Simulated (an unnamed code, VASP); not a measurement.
One calculation of ZnO, two programs

The input INCAR:

```
  ALGO = Normal
  DIPOL = 0.5 0.5 0.391
  EDIFF = 1E-6
  ENCUT = 520
  GGA = PE
  GGA_COMPAT = False
  IDIPOL = 3
  ISIF = 2
  ISMEAR = 0
  IVDW = 12
  LASPH = True
  LCHARG = False
  LDIPOL = True
  LREAL = False
  LWAVE = False
  NBANDS = 26
  NELM = 120
  NELMDL = -8
  PREC = Accurate
  SIGMA = 0.05
```

The input KPOINTS:

```
k-points
0
Gamma
  9 9 1
```

POSCAR

```
ZnO
1.0
    3.2707358126      0.0000000000      0.0000000000
   -1.6353679063      2.8325403027      0.0000000000
    0.0000000000      0.0000000000     17.5000000000
Zn O
2 2
Direct
    0.3333333333      0.6666666667      0.2571428571
    0.3333333333      0.6666666667      0.5257142857
    0.6666666667      0.3333333333      0.2571428571
    0.6666666667      0.3333333333      0.5257142857
```

Input for the unnamed code:

```yaml
crystal:
  lattice:
    - [3.2707357223, 0.0, 0.0]
    - [-1.6353678612, 2.8325402246, 0.0]
    - [0.0, 0.0, 17.5]
  atoms:
    - { symbol: Zn, position: [0.3333333333, 0.6666666667, 0.2571428571] }
    - { symbol: O, position: [0.6666666667, 0.3333333333, 0.2571428571] }
    - { symbol: Zn, position: [0.3333333333, 0.6666666667, 0.5257142857] }
    - { symbol: O, position: [0.6666666667, 0.3333333333, 0.5257142857] }
basis:
  ecutwfc: 420
kpoints:
  mp_grid: { grid: [9, 9, 1] }
hamiltonian:
  xc: pbe
  dispersion: d3bj
scf:
  occupations: { method: gaussian, width: 0.05 }
output:
  forces: true
  eigenvalues: true
efield:
  axis: 3
  dipole_correction: true
  ramp_width: 0.04
```

Alike in both runs: task single point; functional PBE; dispersion D3(BJ); k mesh 9 × 9 × 1; occupations gaussian, width 0.05 eV; no spin polarisation.

```csv
,VASP,unnamed code
version,VASP 6.6.1,unnamed code
potentials or method,"VASP PAW PBE potentials, release 64 (Zn, O), cutoff 520 eV","scalar-relativistic, plane waves, PAW"
valence electrons in the cell,36,36
```

```csv
,VASP,unnamed code,unnamed code less VASP
gap on the k mesh at the Fermi level (eV),1.42,1.41,-0.002
least direct gap on the mesh (eV),1.42,1.41,-0.002
rms of the force components (eV/Å),0.017,0.017,-0.0004
```

How long it took:

|  | unnamed code | VASP |
| --- | --- | --- |
| wall time | 3.2 s | not given |
| run on | 1 thread | 1 core |
| processor | Arm Neoverse V2 | Intel Xeon 8259CL |
| launch command | `dft run input.yaml --threads 1 --pin off --max-ram 3072MiB --backend cpu --events-out ev --progress --plain --runs-dir out` | `mpirun -np 1 vasp_std > vasp.out` |

Each time is that of a single run on a host shared with other jobs, which can slow it. A time includes anything else that the run computed. The unnamed code was a development build.
